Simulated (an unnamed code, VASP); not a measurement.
# Fe: VASP beside the unnamed code

File INCAR:

```
SYSTEM = Fe
ALGO     = Normal         ! electronic algorithm
EDIFF    = 1E-6           ! SCF threshold, eV
ENCUT    = 600            ! plane-wave cutoff, eV
GGA      = PE             ! functional
GGA_COMPAT= .False.      
ISIF     = 2              ! what is computed and relaxed
ISMEAR   = -1             ! smearing method
ISPIN    = 2              ! spin polarisation
LASPH    = .True.         ! aspherical terms in the spheres
LCHARG   = .False.        ! write CHGCAR
LMAXMIX  = 4              ! l up to which the mixer works
LORBIT   = 11             ! projections on sites
LREAL    = .False.        ! projectors in reciprocal space
LWAVE    = .False.        ! write WAVECAR
MAGMOM   = 2.2            ! initial moments
NBANDS   = 14             ! bands
NELM     = 200            ! most SCF steps
PREC     = Accurate       ! precision mode
SIGMA    = 0.05           ! smearing width, eV
```

File KPOINTS:

```
k-points
0
Gamma
  13 13 13
  0 0 0
```

The input POSCAR:

```
Fe
1.0
    0.0000000000      1.9417396906      1.9651051623
    1.4984397099      0.0000000000      1.9651051623
    1.4984397099      1.9417396906      0.0000000000
Fe
1
Direct
    0.0000000000      0.0000000000      0.0000000000
```

Input for the unnamed code:

```yaml
crystal:
  lattice:
    - [0.0, 1.9417396906, 1.9651051623]
    - [1.4984397099, 0.0, 1.9651051623]
    - [1.4984397099, 1.9417396906, 0.0]
  atoms:
    - { symbol: Fe, position: [0.0, 0.0, 0.0], spin: 2.2 }
magnetization:
  spin_polarized: true
kpoints:
  mp_grid: { grid: [13, 13, 13] }
scf:
  occupations: { method: fermi_dirac, width: 0.05 }
  lower_state_search: "off"
hamiltonian:
  xc: pbe
  pseudopotentials: { kind: all_electron, datasets: crystal }
output:
  eigenvalues: false
  eigenstates:
    nscf_kmesh: { grid: [19, 19, 19] }
    top_band: c11
    magnetocrystalline_anisotropy: { directions: [[0.0, 0.0, 1.0], [1.0, 0.0, 0.0], [0.0, 1.0, 0.0]] }
```

Alike in both runs: task single point; functional PBE; k mesh 13 × 13 × 13; occupations fermi-dirac, width 0.05 eV; collinear spin.

|  | VASP | unnamed code |
| --- | --- | --- |
| version | VASP 6.6.1 | unnamed code |
| potentials or method | VASP PAW PBE potentials, release 64 (Fe), cutoff 600 eV | all-electron PAW with datasets made for the crystal, scalar-relativistic |

VASP gave:

```
net moment per atom (μB)                                      : 2.20
size of the moment on the site where the two differ most (μB) : 2.19
```

Which values does the unnamed code return?

net moment per atom (μB): 2.16; size of the moment on the site where the two differ most (μB): 2.21.

Site moments also hang on the region over which each program counts them. The unnamed code ran all-electron here, and VASP with PAW potentials. The unnamed code's warnings: band levels unverified, printed levels off.

Time and hardware:

|  | VASP | unnamed code |
| --- | --- | --- |
| wall time | not given | 102 s |
| run on | 1 core | 2 threads |
| processor | virtual AMD Turin | Arm Neoverse N1 |
| launch command | `mpirun -np 1 vasp_std > vasp.out` | `dft run input.yaml --threads 2 --pin off --max-ram 4096MiB --backend cpu --events-out ev --progress --plain --runs-dir out` |

Each run was timed once on a host shared with other jobs, which can slow it. A run may also have computed things that aren't shown. The unnamed code was a development build. These times show the scale of the cost.
